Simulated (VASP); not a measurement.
# TiB2 (AlB2 type) (P6/mmm) in VASP: a series of runs, part 2 of 2

VASP 6.6.1. The steps go on from the part before.

## Step 4: Relaxation of shape and atoms at fixed volume, LDA

This run uses another cell than the first one, of 7.20 Å³/atom.

INCAR reads:

```
PREC = Accurate
ENCUT = 600
EDIFF = 1E-6
ISMEAR = -1
SIGMA = 0.1
LREAL = False
LASPH = True
NELM = 60
ALGO = Normal
ISIF = 4
LWAVE = False
LCHARG = False
IBRION = 2
NSW = 50
EDIFFG = -0.005
```

KPOINTS reads:

```
Automatic mesh
0
Gamma
  11 11 9
```

POSCAR reads:

```
TiB2
1.0
    2.8691368952      0.0000000000      0.0000000000
   -1.4345684476      2.4847454382      0.0000000000
    0.0000000000      0.0000000000      3.0277984748
Ti B
1 2
Direct
    0.0000000000      0.0000000000      0.0000000000
    0.3333333333      0.6666666667      0.5000000000
    0.6666666667      0.3333333333      0.5000000000
```

Potentials or basis: VASP PAW LDA potentials, release 64 (Ti_sv, B).

On the command line:

```
> cat potpaw_LDA.64/Ti_sv/POTCAR potpaw_LDA.64/B/POTCAR > POTCAR
> mpirun -np 1 vasp_std > vasp.out
```

OUTCAR:

```text
PREC = Accurate
   ENCUT = 600
   EDIFF = 1E-6
   ISMEAR = -1
   LREAL = False
   LASPH = True
   NELM = 60
   ISIF = 4
   IBRION = 2
   NSW = 50
   EDIFFG = -0.005

 ion  position               nearest neighbor table
   1  0.000  0.000  0.000-   2 2.24   3 2.24   2 2.24   3 2.24   3 2.24   3 2.24   2 2.24   2 2.24
                             3 2.24   3 2.24   2 2.24   2 2.24
   2  0.333  0.667  0.500-   3 1.66   3 1.66   3 1.66   1 2.24   1 2.24   1 2.24   1 2.24   1 2.24
                             1 2.24
   3  0.667  0.333  0.500-   2 1.66   2 1.66   2 1.66   1 2.24   1 2.24   1 2.24   1 2.24   1 2.24
                             1 2.24

  LATTYP: Found a hexagonal cell.
 ALAT       =     2.8691368952
 C/A-ratio  =     1.0552994107

  Lattice vectors:

 A1 = (   2.8691368952,   0.0000000000,   0.0000000000)
 A2 = (  -1.4345684476,   2.4847454382,   0.0000000000)
 A3 = (   0.0000000000,   0.0000000000,   3.0277984748)

Analysis of symmetry for initial positions (statically):
=====================================================================
 Subroutine PRICEL returns:
 Original cell was already a primitive cell.

 Routine SETGRP: Setting up the symmetry group for a
 hexagonal supercell.

 Subroutine GETGRP returns: Found 24 space group operations
 (whereof 24 operations were pure point group operations)
 out of a pool of 24 trial point group operations.

The static configuration has the point symmetry D_6h.

Analysis of symmetry for dynamics (positions and initial velocities):
=====================================================================
 Subroutine PRICEL returns:
 Original cell was already a primitive cell.

 Routine SETGRP: Setting up the symmetry group for a
 hexagonal supercell.

 Subroutine GETGRP returns: Found 24 space group operations
 (whereof 24 operations were pure point group operations)
 out of a pool of 24 trial point group operations.

The dynamic configuration has the point symmetry D_6h.

[... 135 lines left out ...]
 maximum number of plane-waves:       738
 NGX is ok and might be reduce to    24
   NGX = 11   NGY = 11   NGZ = 13

--------------------------------------- Ionic step        1  -------------------------------------------

 number of electron      18.0000001 magnetization

 Free energy of the ion-electron system (eV)
  ---------------------------------------------------
  ext. energy  EPLUGINS =         0.00000000
  ---------------------------------------------------
  free energy    TOTEN  =       -26.53356158 eV

  energy without entropy =      -26.52412103  energy(sigma->0) =      -26.52884131

------------------------ aborting loop because EDIFF is reached ----------------------------------------

  FORCE on cell =-STRESS in cart. coord.  units (eV):
  Direction    XX          YY          ZZ          XY          YZ          ZX
  --------------------------------------------------------------------------------------
  -------------------------------------------------------------------------------------
  Total        6.6429593      6.6429593      5.5528792      0.0000000     -0.0000000      0.0000000
  in kB      493.0739255    493.0739255    412.1626837      0.0000000     -0.0000000      0.0000000
  external PRESSURE =     466.1035115 kB  Pullay stress =       0.0000000 kB
[... 61 lines left out ...]
--------------------------------------- Ionic step        3  -------------------------------------------

 number of electron      17.9999998 magnetization

 Free energy of the ion-electron system (eV)
  ---------------------------------------------------
  ext. energy  EPLUGINS =         0.00000000
  ---------------------------------------------------
  free energy    TOTEN  =       -26.53888724 eV

  energy without entropy =      -26.52902319  energy(sigma->0) =      -26.53395522

 E-fermi :  11.8969     XC(G=0): -13.8075

 val. band max:       11.8685980687   @ k =   0.0909  -0.0000   0.3333
 cond. band min:      11.9241987892   @ k =   0.1818   0.1818   0.1111
 fundamental gap:      0.0556007206
 Fermi energy:        11.8968593531

 k-point     1 :       0.0000    0.0000    0.0000
  band No.  band energies     occupation
      1     -43.8518      2.00000
      2     -20.6024      2.00000
      3     -20.1870      2.00000
      4     -20.1870      2.00000
      5      -2.1948      2.00000
      6       8.7798      2.00000
      7       8.7798      2.00000
      8       9.4334      2.00000
      9      10.0009      2.00000
     10      14.3874      0.00000
     11      14.3874      0.00000
     12      16.6449      0.00000
     13      16.6449      0.00000
[... 354 lines left out ...]
  band No.  band energies     occupation
      1     -43.7948      2.00000
      2     -20.5947      2.00000
      3     -20.5166      2.00000
      4     -20.2731      2.00000
      5      -0.8245      2.00000
      6       6.5863      2.00000
      7       8.1055      2.00000
      8       8.4414      2.00000
      9      10.6696      1.99999
     10      12.8733      0.00011
     11      14.8775      0.00000
     12      15.4200      0.00000
     13      16.5877      0.00000

 [... further k-points ...]
[... 5 lines left out ...]
  --------------------------------------------------------------------------------------
  -------------------------------------------------------------------------------------
  Total        6.1984626      6.1984626      6.2024833      0.0000000     -0.0000000      0.0000000
  in kB      460.0811387    460.0811388    460.3795740      0.0000000     -0.0000000      0.0000000
  external PRESSURE =     460.1806172 kB  Pullay stress =       0.0000000 kB
[... 18 lines left out ...]
  FREE ENERGIE OF THE ION-ELECTRON SYSTEM (eV)
  ---------------------------------------------------
  free  energy   TOTEN  =       -26.5388872428 eV

  energy  without entropy=      -26.5290231946  energy(sigma->0) =      -26.53395522

 reached required accuracy - stopping structural energy minimisation
```

OSZICAR:

```text
N       E                     dE             d eps       ncg     rms          rms(c)
DAV:   1     0.139674219690E+03    0.13967E+03   -0.10246E+04  2080   0.180E+03
DAV:   2    -0.219646698278E+02   -0.16164E+03   -0.15719E+03  2125   0.426E+02
DAV:   3    -0.317838896383E+02   -0.98192E+01   -0.96630E+01  3022   0.986E+01
DAV:   4    -0.320923277322E+02   -0.30844E+00   -0.30794E+00  2550   0.160E+01
[... 20 lines left out ...]
DAV:   1    -0.265392984019E+02   -0.61194E-03   -0.21389E-02  2255   0.242E+00    0.147E-01
DAV:   2    -0.265390160865E+02    0.28232E-03   -0.10844E-03  2138   0.378E-01    0.854E-02
DAV:   3    -0.265388972344E+02    0.11885E-03   -0.12972E-04  2420   0.157E-01    0.229E-02
DAV:   4    -0.265388877890E+02    0.94454E-05   -0.19544E-05  2470   0.554E-02    0.370E-03
DAV:   5    -0.265388872428E+02    0.54619E-06   -0.16024E-06  1526   0.164E-02
   3 F= -.26538887E+02 E0= -.26533955E+02  d E =-.532566E-02
```

Wall time 38 s (1 thread of Intel Xeon 8259CL, shared host); peak memory 0.15 GiB.

Results:

```yaml
Free_energy: -26.5389 eV
Energy_gained_by_relaxing: 1.8 meV/atom
Ionic_steps: 3
Pressure_after_relaxing: 46.0 GPa
Band_gap_on_the_k_mesh: zero (bands 9 and 10 overlap by 0.77 eV)
```

Step by step:
```tsv
step	energy change (eV)	largest force (eV/Å)	pressure (GPa)	volume (Å³)
1	0.0000	0.0000	46.61	21.59
2	-0.0051	0.0000	45.90	21.59
3	-0.0053	0.0000	46.02	21.59
```

Final structure:
```
CELL_PARAMETERS angstrom
2.88326 0.00000 0.00000
-1.44163 2.49697 0.00000
0.00000 0.00000 2.99822
ATOMIC_POSITIONS crystal
Ti 0.00000 0.00000 0.00000
B 0.33333 0.66667 0.50000
B 0.66667 0.33333 0.50000
```

Levels at points of the mesh, in eV from the Fermi level:
| k point | band 6 | band 7 | band 8 | band 9 | band 10 | band 11 | band 12 | band 13 |
| --- | --- | --- | --- | --- | --- | --- | --- | --- |
| (0.00, 0.00, 0.00) | -3.12 | -3.12 | -2.46 | -1.90 | 2.49 | 2.49 | 4.75 | 4.75 |

## Step 5: Summary

```csv
cell,gap on the mesh (eV),pressure (GPa)
"relaxed from a = 2.683, b = 2.683, c = 2.832 Å, angles 90.0, 90.0, 120.0°, 3 atoms",none,171.7
"relaxed from a = 2.779, b = 2.779, c = 2.933 Å, angles 90.0, 90.0, 120.0°, 3 atoms",none,95.8
"relaxed from a = 2.869, b = 2.869, c = 3.028 Å, angles 90.0, 90.0, 120.0°, 3 atoms",none,46.0
```

Alike in all rows: task relaxation of shape and atoms at fixed volume; level LDA; potentials or basis VASP PAW LDA potentials, release 64 (Ti_sv, B); no spin polarisation; k mesh 11 × 11 × 9; cutoff (eV) 600; smearing fermi-dirac 0.1 eV.

Total energies depend on the potentials used, so only differences within one code and one set of settings carry meaning.
